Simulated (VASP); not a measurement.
# NbTe (P-6m2) in VASP: a series of runs, part 2 of 2

VASP 6.6.1. The steps go on from the part before.

## Step 4: Single point, PBE0

This run uses another cell than the first one, of 21.50 Å³/atom.

Contents of POSCAR:

```
NbTe
1.0
    3.6781214607      0.0000000000      0.0000000000
   -1.8390607303      3.1853466232      0.0000000000
    0.0000000000      0.0000000000      3.6694168905
Te Nb
1 1
Direct
    0.6666666667      0.3333333333      0.0000000000
    0.0000000000      0.0000000000      0.5000000000
```

Contents of INCAR.step1:

```
SYSTEM = NbTe
PREC = Accurate ; ENCUT = 480
EDIFF = 1E-5 ; ISMEAR = -1
SIGMA = 0.05 ; LREAL = .FALSE.
LASPH = .TRUE. ; NELM = 120
ALGO = Normal ; ISIF = 2
LWAVE = .TRUE. ; LCHARG = .FALSE.
NBANDS = 16 ; GGA = PE
GGA_COMPAT = .FALSE. ; KPAR = 8
```

Contents of INCAR.step2:

```
SYSTEM = NbTe
PREC = Accurate ; ENCUT = 480
EDIFF = 1E-6 ; ISMEAR = -1
SIGMA = 0.05 ; LREAL = .FALSE.
LASPH = .TRUE. ; NELM = 120
ALGO = Normal ; ISIF = 2
LWAVE = .FALSE. ; LCHARG = .FALSE.
GGA = PE ; LHFCALC = .TRUE.
AEXX = 0.25 ; PRECFOCK = Normal
NBANDS = 16 ; ISTART = 1
GGA_COMPAT = .FALSE. ; KPAR = 8
```

Contents of KPOINTS:

```
regular mesh
0
G
  6 6 4
  0 0 0
```

Potentials or basis: VASP PAW PBE potentials, release 64 (Te, Nb_sv).

On the command line:

```console
$ cat potpaw_PBE.64/Te/POTCAR potpaw_PBE.64/Nb_sv/POTCAR > POTCAR
$ cp INCAR.step1 INCAR
$ mpirun -np 8 vasp_std > vasp.out
$ cp INCAR.step2 INCAR
$ mpirun -np 8 vasp_std > vasp.out
```

OUTCAR:

```text
SYSTEM = NbTe
   PREC = Accurate
   ENCUT = 480
   EDIFF = 1E-6
   ISMEAR = -1
   LREAL = .FALSE.
   LASPH = .TRUE.
   NELM = 120
   ISIF = 2
   GGA = PE
   LHFCALC = .TRUE.
   AEXX = 0.25
   PRECFOCK = Normal
   ISTART = 1

 ion  position               nearest neighbor table
   1  0.667  0.333  0.000-   2 2.81   2 2.81   2 2.81   2 2.81   2 2.81   2 2.81
   2  0.000  0.000  0.500-   1 2.81   1 2.81   1 2.81   1 2.81   1 2.81   1 2.81

  LATTYP: Found a hexagonal cell.
 ALAT       =     3.6781214607
 C/A-ratio  =     0.9976334196

  Lattice vectors:

 A1 = (   3.6781214607,   0.0000000000,   0.0000000000)
 A2 = (  -1.8390607303,   3.1853466232,   0.0000000000)
 A3 = (   0.0000000000,   0.0000000000,   3.6694168905)

Analysis of symmetry for initial positions (statically):
=====================================================================
 Subroutine PRICEL returns:
 Original cell was already a primitive cell.

 Routine SETGRP: Setting up the symmetry group for a
 hexagonal supercell.

 Subroutine GETGRP returns: Found 12 space group operations
 (whereof 12 operations were pure point group operations)
 out of a pool of 24 trial point group operations.

The static configuration has the point symmetry D_3h.

Analysis of symmetry for dynamics (positions and initial velocities):
=====================================================================
 Subroutine PRICEL returns:
 Original cell was already a primitive cell.

 Routine SETGRP: Setting up the symmetry group for a
 hexagonal supercell.

 Subroutine GETGRP returns: Found 12 space group operations
 (whereof 12 operations were pure point group operations)
 out of a pool of 24 trial point group operations.

The dynamic configuration has the point symmetry D_3h.

 Subroutine INISYM returns: Found 12 space group operations
 (whereof 12 operations are pure point group operations),
 and found     1 'primitive' translations

[... 117 lines left out ...]
   PRECFOCK=normal    Normal, Fast or Accurate (Low or Medium for compatibility)
   ENCUT4O =  -1.0   cutoff for four orbital integrals eV
   NKREDX  =     1    reduce k-point grid by
   NKREDY  =     1    reduce k-point grid by
   NKREDZ  =     1    reduce k-point grid by
   AEXX    =    0.2500 exact exchange contribution
   HFSCREEN=    0.0000 screening length (either q_TF or 0.3 A-1)
   HFSCREENC=   0.0000 screening length for correlation (either q_TF or 0.3 A-1)
   ENCUTFOCK=  -1.0 apply spherical cutoff to Coloumb kernel
   IVDW    =     0    specifies the selected vdW correction
   LEPSILON=     F    determine dielectric tensor
   LRPA    =     F    only Hartree local field effects (RPA)
 non-spin polarized calculation
  energy-cutoff  :      480.00
  volume of cell :       42.99
 maximum number of plane-waves:      1057
 NGX is ok and might be reduce to    28

 number of electron      18.9999998 magnetization

 Free energy of the ion-electron system (eV)
  ---------------------------------------------------
  ext. energy  EPLUGINS =         0.00000000
  ---------------------------------------------------
  free energy    TOTEN  =       -17.95842931 eV

  energy without entropy =      -17.95833768  energy(sigma->0) =      -17.95838349

 E-fermi :  11.4454     XC(G=0):  -8.9694

 val. band max:       11.1610461028   @ k =   0.0000   0.0000   0.0000
 cond. band min:      11.8182532508   @ k =   0.3333  -0.0000   0.2500
 fundamental gap:      0.6572071480
 Fermi energy:        11.4454239459

 k-point     1 :       0.0000    0.0000    0.0000
  band No.  band energies     occupation
      1     -48.7049      2.00000
      2     -23.4590      2.00000
      3     -23.3066      2.00000
      4     -23.3066      2.00000
      5      -5.0943      2.00000
      6       7.1292      2.00000
[... 376 lines left out ...]
      3     -23.4290      2.00000
      4     -23.4160      2.00000
      5      -2.5906      2.00000
      6       3.6014      2.00000
[... 8 lines left out ...]
     15      16.0831      0.00000
     16      21.1633      0.00000

------------------------ aborting loop because EDIFF is reached ----------------------------------------

  FORCE on cell =-STRESS in cart. coord.  units (eV):
  Direction    XX          YY          ZZ          XY          YZ          ZX
  --------------------------------------------------------------------------------------
  -------------------------------------------------------------------------------------
  Total       -1.2504917     -1.2504917     -0.3086930     -0.0000000      0.0000000      0.0000000
  in kB      -46.6027532    -46.6027532    -11.5042290     -0.0000000      0.0000000      0.0000000
  external PRESSURE =     -34.9032451 kB  Pullay stress =       0.0000000 kB

 VOLUME and BASIS-vectors are now :
 -----------------------------------------------------------------------------
  energy-cutoff  :      480.00
  volume of cell :       42.99
      direct lattice vectors                 reciprocal lattice vectors
     3.678121461  0.000000000  0.000000000     0.271877917  0.156968788  0.000000000
    -1.839060730  3.185346623  0.000000000     0.000000000  0.313937577  0.000000000
     0.000000000  0.000000000  3.669416890     0.000000000  0.000000000  0.272522864

 POSITION                                       TOTAL-FORCE (eV/Angst)
 -----------------------------------------------------------------------------------
      1.83906      1.06178      0.00000        -0.000000      0.000000      0.000000
      0.00000      0.00000      1.83471         0.000000     -0.000000      0.000000
 -----------------------------------------------------------------------------------
    total drift:                                0.000002     -0.000001      0.000006

  FREE ENERGIE OF THE ION-ELECTRON SYSTEM (eV)
  ---------------------------------------------------
  free  energy   TOTEN  =       -17.9584293062 eV

  energy  without entropy=      -17.9583376828  energy(sigma->0) =      -17.95838349
```

OUTCAR.step1:

```text
SYSTEM = NbTe
   PREC = Accurate
   ENCUT = 480
   EDIFF = 1E-5
   ISMEAR = -1
   LREAL = .FALSE.
[... 616 lines left out ...]
      1.83906      1.06178      0.00000        -0.000000     -0.000000      0.000000
      0.00000      0.00000      1.83471         0.000000      0.000000      0.000000
 -----------------------------------------------------------------------------------
    total drift:                               -0.000000      0.000000      0.000000

  FREE ENERGIE OF THE ION-ELECTRON SYSTEM (eV)
  ---------------------------------------------------
  free  energy   TOTEN  =       -13.6443234353 eV

  energy  without entropy=      -13.6322214527  energy(sigma->0) =      -13.63827244
```

Run time: 6 min. Hardware: 8 MPI ranks of Intel Xeon Platinum 8488C (Sapphire Rapids), shared host; peak memory 0.17 GiB.

Results:

```
Free energy            : -17.9584 eV
Pressure               : -3.5 GPa
Band gap on the k mesh : zero (an odd number of electrons rules out a gap without spin polarisation)
```

Stress tensor (GPa, compression positive):
```
-4.66  0.00  0.00
 0.00 -4.66  0.00
 0.00  0.00 -1.15
```

Levels at points of the mesh, in eV from the Fermi level:
```tsv
k point	band 6	band 7	band 8	band 9	band 10	band 11	band 12	band 13	band 14	band 15
(0.00, 0.00, 0.00)	-4.32	-4.32	-3.97	-3.28	-0.28	-0.28	3.11	3.11	3.49	6.80
(0.50, 0.00, 0.00)	-8.89	-5.11	-3.63	-3.59	-0.74	1.90	2.32	3.68	4.45	6.57
(0.00, 0.00, 0.50)	-9.33	-3.64	-3.64	-1.70	-1.70	1.39	2.18	2.18	5.98	6.81
(0.50, 0.00, 0.50)	-7.51	-7.37	-5.55	-2.34	1.82	2.18	2.45	3.64	5.32	5.54
```

Caveat: the k points lie up to 0.43 Å⁻¹ apart, too coarse for converged energies and pressures of a metal; the PAW data sets were made with another functional, which shifts forces and pressure a little; spin-orbit coupling is left out, which moves the levels of the heavy elements; an odd number of electrons without spin polarisation forces a metal; a magnetic or distorted state may lie lower.

## Step 5: The runs side by side

```csv
level,cell,k mesh,cutoff (eV),grid for exact exchange (PRECFOCK),second try,share of exact exchange,gap on the mesh (eV),pressure (GPa)
PBEsol,"a = 3.703, b = 3.703, c = 3.842 Å, angles 90.0, 90.0, 120.0°, 2 atoms",8 × 8 × 7,500,-,-,-,none,-10.0
PBEsol,"a = 3.703, b = 3.703, c = 3.546 Å, angles 90.0, 90.0, 120.0°, 2 atoms",8 × 8 × 7,500,-,-,-,none,0.7
PBE0,"a = 3.678, b = 3.678, c = 3.669 Å, angles 90.0, 90.0, 120.0°, 2 atoms",6 × 6 × 4,480,Normal,timeout,0.25,none,-3.5
```

Alike in all rows: task single point; potentials or basis VASP PAW PBE potentials, release 64 (Te, Nb_sv); no spin polarisation; smearing fermi-dirac 0.05 eV.

Caveats: some runs use coarse meshes; the PAW data sets were made with another functional, which shifts forces and pressure a little; spin-orbit coupling is left out, which moves the levels of the heavy elements; an odd number of electrons without spin polarisation forces a metal; a magnetic or distorted state may lie lower; the stress differs along the axes, from -13 to -8 GPa (at least some runs); the stress differs along the axes, from -1 to 5 GPa (at least some runs).

Absolute energies hang on the potentials; compare differences alone.

The gap in the log of VASP goes by the Fermi energy; the results here count the filled bands.